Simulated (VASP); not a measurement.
# PbS (P4/mmm) in VASP: a series of runs, part 2 of 2

VASP 6.6.1. Earlier steps stand in the parts before.

### 4 Single point, LDA (strain +0.000 along x and y, +0.080 along z)

INCAR

```
PREC = Accurate
ENCUT = 520
EDIFF = 1E-7
ISMEAR = 0
SIGMA = 0.15
LREAL = F
LASPH = T
NELM = 80
ALGO = Normal
ISIF = 2
LWAVE = F
LCHARG = F
NBANDS = 17
```

KPOINTS

```
regular mesh
0
Gamma
  14 14 14
```

POSCAR

```
PbS
1.0
    3.6536590000      0.0000000000      0.0000000000
    0.0000000000      3.6536590000      0.0000000000
    0.0000000000      0.0000000000      3.9459517200
Pb S
1 1
Direct
    0.0000000000      0.0000000000      0.0000000000
    0.5000000000      0.5000000000      0.5000000000
```

Potentials or basis: VASP PAW LDA potentials, release 64 (Pb_d, S).

The run is started by

```
$ cat potpaw_LDA.64/Pb_d/POTCAR potpaw_LDA.64/S/POTCAR > POTCAR
$ mpirun -np 1 vasp_std > vasp.out
```

OUTCAR:

```text
PREC = Accurate
   ENCUT = 520
   EDIFF = 1E-7
   ISMEAR = 0
   LREAL = F
   LASPH = T
   NELM = 80
   ISIF = 2

 ion  position               nearest neighbor table
   1  0.000  0.000  0.000-   2 3.25   2 3.25   2 3.25   2 3.25   2 3.25   2 3.25   2 3.25   2 3.25

   2  0.500  0.500  0.500-   1 3.25   1 3.25   1 3.25   1 3.25   1 3.25   1 3.25   1 3.25   1 3.25

  LATTYP: Found a simple tetragonal cell.
 ALAT       =     3.6536590000
 C/A-ratio  =     1.0800000000

  Lattice vectors:

 A1 = (   3.6536590000,   0.0000000000,   0.0000000000)
 A2 = (   0.0000000000,   3.6536590000,   0.0000000000)
 A3 = (   0.0000000000,   0.0000000000,   3.9459517200)

Analysis of symmetry for initial positions (statically):
=====================================================================
 Subroutine PRICEL returns:
 Original cell was already a primitive cell.

 Routine SETGRP: Setting up the symmetry group for a
 simple tetragonal supercell.

 Subroutine GETGRP returns: Found 16 space group operations
 (whereof 16 operations were pure point group operations)
 out of a pool of 16 trial point group operations.

The static configuration has the point symmetry D_4h.

Analysis of symmetry for dynamics (positions and initial velocities):
=====================================================================
 Subroutine PRICEL returns:
 Original cell was already a primitive cell.

 Routine SETGRP: Setting up the symmetry group for a
 simple tetragonal supercell.

 Subroutine GETGRP returns: Found 16 space group operations
 (whereof 16 operations were pure point group operations)
 out of a pool of 16 trial point group operations.

The dynamic configuration has the point symmetry D_4h.

 Subroutine INISYM returns: Found 16 space group operations
 (whereof 16 operations are pure point group operations),
[... 111 lines left out ...]
   ISMEAR =     0;   SIGMA  =   0.15  broadening in eV -4-tet -1-fermi 0-gaus
   EFERMI_NEDOS =   21; number of points for ismear=-14 and -15
   IALGO  =     38    algorithm
   IMIX   =      4    mixing-type and parameters
     AMIX     =   0.40;   BMIX     =  1.00
     AMIX_MAG =   1.60;   BMIX_MAG =  1.00
  volume/ion in A,a.u.               =      26.34       177.74
  Fermi-wavevector in a.u.,A,eV,Ry     =   1.185447  2.240170 19.120066  1.405285
  Thomas-Fermi vector in A             =   2.321641
   LORBIT       =      0    0 simple, 1 ext, 2 COOP (PROOUT), +10 PAW based schemes
   GGA     = CA    functional components
   LHFCALC =     F    Hartree Fock is set to
   AEXX    =    0.0000 exact exchange contribution
   IVDW    =     0    specifies the selected vdW correction
   LEPSILON=     F    determine dielectric tensor
   LRPA    =     F    only Hartree local field effects (RPA)
 non-spin polarized calculation
 Gauss-broadening in eV      SIGMA  =   0.15
  energy-cutoff  :      520.00
  volume of cell :       52.68
 maximum number of plane-waves:      1444
 NGX is ok and might be reduce to    28

 number of electron      19.9999997 magnetization

 Free energy of the ion-electron system (eV)
  ---------------------------------------------------
  ext. energy  EPLUGINS =         0.00000000
  ---------------------------------------------------
  free energy    TOTEN  =        -9.29408290 eV

  energy without entropy =       -9.28685940  energy(sigma->0) =       -9.29047115

 E-fermi :   5.0249     XC(G=0): -10.1243

 val. band max:        5.0237053101   @ k =   0.5000   0.0000   0.4286
 cond. band min:       5.0295875092   @ k =   0.5000   0.0000   0.5000
 fundamental gap:      0.0058821991
 Fermi energy:         5.0249090623

 k-point     1 :       0.0000    0.0000    0.0000
  band No.  band energies     occupation
      1     -11.8599      2.00000
      2     -11.7881      2.00000
      3     -11.6507      2.00000
      4     -11.6470      2.00000
      5     -11.6470      2.00000
      6      -7.5706      2.00000
[... 457 lines left out ...]
      4     -11.6889      2.00000
      5     -11.6642      2.00000
      6      -6.4078      2.00000
[... 9 lines left out ...]
     16      14.8927      0.00000
     17      16.5220      0.00000

 [... further k-points ...]

------------------------ aborting loop because EDIFF is reached ----------------------------------------

  FORCE on cell =-STRESS in cart. coord.  units (eV):
  Direction    XX          YY          ZZ          XY          YZ          ZX
  --------------------------------------------------------------------------------------
  -------------------------------------------------------------------------------------
  Total       -2.0306495     -2.0306495     -3.8658671      0.0000000      0.0000000      0.0000000
  in kB      -61.7643339    -61.7643339   -117.5843998      0.0000000      0.0000000      0.0000000
  external PRESSURE =     -80.3710225 kB  Pullay stress =       0.0000000 kB

 VOLUME and BASIS-vectors are now :
 -----------------------------------------------------------------------------
  energy-cutoff  :      520.00
  volume of cell :       52.68
      direct lattice vectors                 reciprocal lattice vectors
     3.653659000  0.000000000  0.000000000     0.273698230  0.000000000  0.000000000
     0.000000000  3.653659000  0.000000000     0.000000000  0.273698230  0.000000000
     0.000000000  0.000000000  3.945951720     0.000000000  0.000000000  0.253424287

 POSITION                                       TOTAL-FORCE (eV/Angst)
 -----------------------------------------------------------------------------------
      0.00000      0.00000      0.00000         0.000000      0.000000      0.000000
      1.82683      1.82683      1.97298         0.000000      0.000000      0.000000
 -----------------------------------------------------------------------------------
    total drift:                               -0.000000      0.000000      0.000000

  FREE ENERGIE OF THE ION-ELECTRON SYSTEM (eV)
  ---------------------------------------------------
  free  energy   TOTEN  =        -9.2940829024 eV

  energy  without entropy=       -9.2868593960  energy(sigma->0) =       -9.29047115
```

OSZICAR:

```text
N       E                     dE             d eps       ncg     rms          rms(c)
DAV:   1     0.156401980762E+03    0.15640E+03   -0.96650E+03  9849   0.123E+03
DAV:   2     0.198717477664E+01   -0.15441E+03   -0.14860E+03 10477   0.313E+02
DAV:   3    -0.970407409353E+01   -0.11691E+02   -0.11458E+02 12813   0.899E+01
DAV:   4    -0.999123883260E+01   -0.28716E+00   -0.28688E+00 12492   0.154E+01
DAV:   5    -0.100011693040E+02   -0.99305E-02   -0.99296E-02 14079   0.279E+00    0.392E+00
DAV:   6    -0.931390936290E+01    0.68726E+00   -0.20819E+00 14807   0.883E+00    0.274E+00
DAV:   7    -0.930412110158E+01    0.97883E-02   -0.11090E-01 11053   0.169E+00    0.164E+00
DAV:   8    -0.929498281435E+01    0.91383E-02   -0.29230E-02 11579   0.124E+00    0.459E-01
DAV:   9    -0.929408533216E+01    0.89748E-03   -0.55364E-03 13266   0.419E-01    0.133E-01
DAV:  10    -0.929420219678E+01   -0.11686E-03   -0.88829E-04 12833   0.182E-01    0.139E-01
DAV:  11    -0.929408271942E+01    0.11948E-03   -0.37229E-04 14385   0.101E-01    0.221E-02
DAV:  12    -0.929408283437E+01   -0.11495E-06   -0.15228E-05 11023   0.251E-02    0.589E-03
DAV:  13    -0.929408290237E+01   -0.68003E-07   -0.68818E-07 13944   0.613E-03
   1 F= -.92940829E+01 E0= -.92904711E+01  d E =-.722351E-02
```

Run time: 83 s. Hardware: 1 thread of Intel Xeon 6975P-C (Granite Rapids), shared host; peak memory 0.33 GiB.

Results:

| Quantity | Value |
| --- | --- |
| Free energy | -9.2941 eV |
| Pressure | -8.0 GPa |
| Band gap on the k mesh | zero (bands 10 and 11 overlap by 0.59 eV) |

Stress tensor (GPa, compression positive):
```
 -6.18   0.00   0.00
  0.00  -6.18   0.00
  0.00   0.00 -11.76
```

Levels at points of the mesh, in eV from the Fermi level:
```
           k point  band 8  band 9  band 10  band 11  band 12  band 13
(0.00, 0.00, 0.00)   -1.98   -1.08    -1.08     5.27     5.55     5.86
(0.50, 0.00, 0.00)   -0.73   -0.45    -0.17    -0.11     2.96     4.31
(0.50, 0.50, 0.00)   -3.90   -3.90    -0.48     3.28     3.28     4.81
(0.00, 0.00, 0.50)   -0.23   -0.23    -0.06     0.61     3.87     3.87
(0.50, 0.00, 0.50)   -4.13   -4.03     0.00     3.69     4.38     5.66
(0.50, 0.50, 0.50)   -2.17   -2.17    -1.97    -0.59    -0.59     0.04
```

Caveat: the cell differs from its parent crystal (strain +0.000 along x and y, +0.080 along z); the stress differs along the axes, from -12 to -6 GPa; semilocal functionals underestimate gaps, and a narrow one can read as zero; spin-orbit coupling is left out, which moves the levels of the heavy elements.

### 5 The runs side by side

```tsv
cell	gap on the mesh (eV)	pressure (GPa)
a = 3.361, b = 3.361, c = 3.946 Å, 2 atoms	none	0.3
a = 3.946, b = 3.946, c = 3.361 Å, 2 atoms	none	-7.6
a = 3.654, b = 3.654, c = 3.946 Å, 2 atoms	none	-8.0
```

Alike in all rows: task single point; level LDA; potentials or basis VASP PAW LDA potentials, release 64 (Pb_d, S); no spin polarisation; k mesh 14 × 14 × 14; cutoff (eV) 520; smearing gaussian 0.15 eV.

Caveats: spin-orbit coupling is left out, which moves the levels of the heavy elements; the stress differs along the axes, from -9 to 5 GPa (at least some runs); the stress differs along the axes, from -11 to -2 GPa (at least some runs); the stress differs along the axes, from -12 to -6 GPa (at least some runs); semilocal functionals underestimate gaps, and a narrow one can read as zero (at least some runs).

Absolute energies hang on the potentials; compare differences alone.
